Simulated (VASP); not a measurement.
# MgIr4C3 (R3m) in VASP: single point with PBE

Aim: the single point of MgIr4C3 with PBE.

All numbers are computed with VASP 6.6.1; they aren't measurements. Logs are shortened: lines on timing, memory, paths and dates and some standing lists are left out, and cuts for length are marked.

### Step 1. The cell of the first run

It takes space group R3m (No. 160, trigonal). Conventional cell: a = 7.084 Å, b = 7.084 Å, c = 7.572 Å, α = 90.00°, β = 90.00°, γ = 120.00°. Mg (site symmetry 3m) has 7 Ir at 2.45 to 2.83 Å and 3 C at 2.81 Å within 3.2 Å. Ir (site symmetry m) has 3 C at 1.96 to 2.08 Å and 1 Mg at 2.45 Å within 2.6 Å. Ir (site symmetry 3m) has 3 C at 2.01 Å and 1 Mg at 2.59 Å within 2.7 Å. Within 2.6 Å of C (site symmetry m) lie 4 Ir at 1.96 to 2.08 Å.

The cell was generated, and may not be a known phase.

### Step 2. Single point, PBE

File INCAR:

```
SYSTEM = MgIr4C3
PREC = Accurate
ENCUT = 600
EDIFF = 1E-6
ISMEAR = 0
SIGMA = 0.2
LREAL = .FALSE.
LASPH = .TRUE.
NELM = 120
ALGO = Normal
ISIF = 2
LWAVE = .FALSE.
LCHARG = .FALSE.
GGA = PE
NBANDS = 35
GGA_COMPAT = .FALSE.
```

File KPOINTS:

```
Automatic mesh
0
G
  3 3 3
  0 0 0
```

File POSCAR:

```
MgIr4C3
1.0
    3.5419225388      2.0449299312      2.5240333189
   -3.5419225388      2.0449299312      2.5240333189
    0.0000000000     -4.0898598624      2.5240333189
Mg Ir C
1 4 3
Direct
    0.3000136819      0.3000136819      0.3000136819
    0.1300453928      0.7269366535      0.1300453928
    0.1300453928      0.1300453928      0.7269366535
    0.7269366535      0.1300453928      0.1300453928
    0.6417287337      0.6417287337      0.6417287337
    0.8910923564      0.4336743825      0.8910923564
    0.8910923564      0.8910923564      0.4336743825
    0.4336743825      0.8910923564      0.8910923564
```

Potentials or basis: VASP PAW PBE potentials, release 64 (Mg, Ir, C).

Run with:

```sh
cat potpaw_PBE.64/Mg/POTCAR potpaw_PBE.64/Ir/POTCAR potpaw_PBE.64/C/POTCAR > POTCAR
mpirun -np 1 vasp_std > vasp.out
```

OUTCAR:

```text
SYSTEM = MgIr4C3
   PREC = Accurate
   ENCUT = 600
   EDIFF = 1E-6
   ISMEAR = 0
   LREAL = .FALSE.
   LASPH = .TRUE.
   NELM = 120
   ISIF = 2
   GGA = PE

 ion  position               nearest neighbor table
   1  0.300  0.300  0.300-   3 2.45   2 2.45   4 2.45   5 2.59   7 2.81   6 2.81   8 2.81   3 2.83
                             2 2.83   4 2.83
   2  0.130  0.727  0.130-   6 1.96   8 2.08   7 2.08   1 2.45   1 2.83   3 2.86   4 2.86   5 3.15
                             4 3.32   4 3.32   3 3.32   3 3.32   5 3.40
   3  0.130  0.130  0.727-   7 1.96   6 2.08   8 2.08   1 2.45   1 2.83   4 2.86   2 2.86   5 3.15
                             2 3.32   4 3.32   4 3.32   2 3.32   5 3.40
   4  0.727  0.130  0.130-   8 1.96   6 2.08   7 2.08   1 2.45   1 2.83   3 2.86   2 2.86   5 3.15
                             2 3.32   2 3.32   3 3.32   3 3.32   5 3.40
   5  0.642  0.642  0.642-   7 2.01   6 2.01   8 2.01   1 2.59   3 3.15   4 3.15   2 3.15   3 3.40
                             2 3.40   4 3.40
   6  0.891  0.434  0.891-   2 1.96   5 2.01   4 2.08   3 2.08   1 2.81
   7  0.891  0.891  0.434-   3 1.96   5 2.01   4 2.08   2 2.08   1 2.81
   8  0.434  0.891  0.891-   4 1.96   5 2.01   2 2.08   3 2.08   1 2.81

  LATTYP: Found a trigonal (rhomboedric) cell.
 ALAT       =     4.8060064387
 COS(alpha) =    -0.0862740807

  Lattice vectors:

 A1 = (   3.5419225388,   2.0449299312,   2.5240333189)
 A2 = (  -3.5419225388,   2.0449299312,   2.5240333189)
 A3 = (   0.0000000000,  -4.0898598624,   2.5240333189)

Analysis of symmetry for initial positions (statically):
=====================================================================
 Subroutine PRICEL returns:
 Original cell was already a primitive cell.

 Routine SETGRP: Setting up the symmetry group for a
 trigonal (rhombohedral) supercell.

 Subroutine GETGRP returns: Found  6 space group operations
 (whereof  6 operations were pure point group operations)
 out of a pool of 12 trial point group operations.

The static configuration has the point symmetry C_3v.

Analysis of symmetry for dynamics (positions and initial velocities):
=====================================================================
 Subroutine PRICEL returns:
 Original cell was already a primitive cell.

 Routine SETGRP: Setting up the symmetry group for a
 trigonal (rhombohedral) supercell.

 Subroutine GETGRP returns: Found  6 space group operations
 (whereof  6 operations were pure point group operations)
 out of a pool of 12 trial point group operations.

The dynamic configuration has the point symmetry C_3v.

 Subroutine INISYM returns: Found  6 space group operations
 (whereof  6 operations are pure point group operations),
[... 90 lines left out ...]
   LREAL  =      F    real-space projection
[... 7 lines left out ...]
   TEBEG  =    0.0;   TEEND  =   0.0 temperature during run
   PSTRESS=    0.0 pullay stress
   NELECT =      50.0000    total number of electrons
   NUPDOWN=      -1.0000    fix difference up-down
   EMIN   =  10.00;   EMAX   =-10.00  energy-range for DOS
   EFERMI =   0.00;   METHOD = LEGACY
   ISMEAR =     0;   SIGMA  =   0.20  broadening in eV -4-tet -1-fermi 0-gaus
   EFERMI_NEDOS =   21; number of points for ismear=-14 and -15
   IALGO  =     38    algorithm
   IMIX   =      4    mixing-type and parameters
     AMIX     =   0.40;   BMIX     =  1.00
     AMIX_MAG =   1.60;   BMIX_MAG =  1.00
  volume/ion in A,a.u.               =      13.71        92.53
  Fermi-wavevector in a.u.,A,eV,Ry     =   1.259922  2.380907 21.597925  1.587403
  Thomas-Fermi vector in A             =   2.393457
   LORBIT       =      0    0 simple, 1 ext, 2 COOP (PROOUT), +10 PAW based schemes
   GGA     = PE    functional components
   LHFCALC =     F    Hartree Fock is set to
   AEXX    =    0.0000 exact exchange contribution
   IVDW    =     0    specifies the selected vdW correction
   LEPSILON=     F    determine dielectric tensor
   LRPA    =     F    only Hartree local field effects (RPA)
 non-spin polarized calculation
 Gauss-broadening in eV      SIGMA  =   0.20
  energy-cutoff  :      600.00
  volume of cell :      109.69
 maximum number of plane-waves:      3685
 NGX is ok and might be reduce to    40

 number of electron      50.0000001 magnetization

 Free energy of the ion-electron system (eV)
  ---------------------------------------------------
  ext. energy  EPLUGINS =         0.00000000
  ---------------------------------------------------
  free energy    TOTEN  =       -58.94607305 eV

  energy without entropy =      -58.82044627  energy(sigma->0) =      -58.88325966

 E-fermi :   6.3675     XC(G=0): -11.8318

 val. band max:        6.3385061887   @ k =  -0.3333   0.3333   0.0000
 cond. band min:       6.3910299239   @ k =  -0.3333   0.3333   0.3333
 fundamental gap:      0.0525237353
 Fermi energy:         6.3675314903

 k-point     1 :       0.0000    0.0000    0.0000
  band No.  band energies     occupation
      1      -7.0037      2.00000
      2      -4.9386      2.00000
      3      -4.9386      2.00000
      4      -0.8852      2.00000
      5      -0.5679      2.00000
      6      -0.5679      2.00000
[... 217 lines left out ...]
     34      11.8356      0.00000
     35      12.8777      0.00000

------------------------ aborting loop because EDIFF is reached ----------------------------------------

  FORCE on cell =-STRESS in cart. coord.  units (eV):
  Direction    XX          YY          ZZ          XY          YZ          ZX
  --------------------------------------------------------------------------------------
  -------------------------------------------------------------------------------------
  Total        1.0678110      1.0678110      0.9514996      0.0000000      0.0000000      0.0000000
  in kB       15.5970030     15.5970030     13.8980974      0.0000000      0.0000000      0.0000000
  external PRESSURE =      15.0307011 kB  Pullay stress =       0.0000000 kB

 VOLUME and BASIS-vectors are now :
 -----------------------------------------------------------------------------
  energy-cutoff  :      600.00
  volume of cell :      109.69
      direct lattice vectors                 reciprocal lattice vectors
     3.541922539  2.044929931  2.524033319     0.141166272  0.081502385  0.132063761
    -3.541922539  2.044929931  2.524033319    -0.141166272  0.081502385  0.132063761
     0.000000000 -4.089859862  2.524033319     0.000000000 -0.163004770  0.132063761

 POSITION                                       TOTAL-FORCE (eV/Angst)
 -----------------------------------------------------------------------------------
      0.00000      0.00000      2.27173         0.000000     -0.000000      0.001967
     -2.11414      1.22060      2.49129         0.016881     -0.009746      0.124088
      0.00000     -2.44120      2.49129         0.000000      0.019492      0.124088
      2.11414      1.22060      2.49129        -0.016881     -0.009746      0.124088
      0.00000      0.00000      4.85923         0.000000     -0.000000     -0.139903
      1.62014     -0.93539      5.59290         0.011198     -0.006465     -0.078109
      0.00000      1.87078      5.59290         0.000000      0.012930     -0.078109
     -1.62014     -0.93539      5.59290        -0.011198     -0.006465     -0.078109
 -----------------------------------------------------------------------------------
    total drift:                                0.000000      0.000000      0.000024

  FREE ENERGIE OF THE ION-ELECTRON SYSTEM (eV)
  ---------------------------------------------------
  free  energy   TOTEN  =       -58.9460730547 eV

  energy  without entropy=      -58.8204462742  energy(sigma->0) =      -58.88325966
```

OSZICAR:

```text
N       E                     dE             d eps       ncg     rms          rms(c)
DAV:   1     0.501946521557E+03    0.50195E+03   -0.23569E+04   420   0.152E+03
DAV:   2    -0.158020863155E+02   -0.51775E+03   -0.48575E+03   420   0.412E+02
DAV:   3    -0.625490133795E+02   -0.46747E+02   -0.43617E+02   565   0.123E+02
DAV:   4    -0.651724112648E+02   -0.26234E+01   -0.25850E+01   520   0.291E+01
DAV:   5    -0.652621330303E+02   -0.89722E-01   -0.89629E-01   544   0.530E+00    0.403E+01
DAV:   6    -0.601047595549E+02    0.51574E+01   -0.33802E+01   666   0.442E+01    0.116E+01
DAV:   7    -0.591820633073E+02    0.92270E+00   -0.59588E+00   645   0.265E+01    0.103E+01
DAV:   8    -0.591565831216E+02    0.25480E-01   -0.16033E+00   648   0.156E+01    0.666E+00
DAV:   9    -0.589496473463E+02    0.20694E+00   -0.38445E-01   648   0.869E+00    0.100E+00
DAV:  10    -0.589462013437E+02    0.34460E-02   -0.55951E-02   584   0.171E+00    0.444E-01
DAV:  11    -0.589460884186E+02    0.11293E-03   -0.41584E-03   552   0.471E-01    0.115E-01
DAV:  12    -0.589460774629E+02    0.10956E-04   -0.40854E-04   608   0.179E-01    0.465E-02
DAV:  13    -0.589460734223E+02    0.40406E-05   -0.27556E-05   528   0.452E-02    0.806E-03
DAV:  14    -0.589460730547E+02    0.36759E-06   -0.17000E-06   296   0.110E-02
   1 F= -.58946073E+02 E0= -.58883260E+02  d E =-.125627E+00
```

stdout:

```text
POSCAR found type information on POSCAR MgIrC
 POSCAR found :  3 types and       8 ions
 scaLAPACK will be used
 LDA part: xc-table for (Slater+PW92), standard interpolation
 POSCAR, INCAR and KPOINTS ok, starting setup
 FFT: planning ... GRIDC
 FFT: planning ... GRID_SOFT
 FFT: planning ... GRID
 WAVECAR not read
 entering main loop
```

It took 30 s on 1 thread of Intel Xeon 8481C, shared host; peak memory 0.25 GiB.

Results:

* Free energy: -58.9461 eV
* Pressure: 1.5 GPa
* Largest force: 0.140 eV/Å
* Band gap on the k mesh: zero (bands 25 and 26 overlap by 0.07 eV)

Forces in eV/Å, atoms in the order of the input:
```
Mg   0.000  0.000  0.002
Ir   0.017 -0.010  0.124
Ir   0.000  0.019  0.124
Ir  -0.017 -0.010  0.124
Ir   0.000  0.000 -0.140
C    0.011 -0.006 -0.078
C    0.000  0.013 -0.078
C   -0.011 -0.006 -0.078
```

Stress tensor (GPa, compression positive):
```
1.56 0.00 0.00
0.00 1.56 0.00
0.00 0.00 1.39
```

Levels at points of the mesh, in eV from the Fermi level:
| k point | band 21 | band 22 | band 23 | band 24 | band 25 | band 26 | band 27 | band 28 | band 29 | band 30 |
| --- | --- | --- | --- | --- | --- | --- | --- | --- | --- | --- |
| (0.00, 0.00, 0.00) | -1.20 | -0.99 | -0.86 | -0.86 | -0.14 | 0.22 | 0.22 | 0.32 | 1.32 | 1.32 |

Caveat: the k points lie up to 0.44 Å⁻¹ apart; spin-orbit coupling is left out, which moves the levels of the heavy elements.

The gap in the log of VASP goes by the Fermi energy; the results here count the filled bands.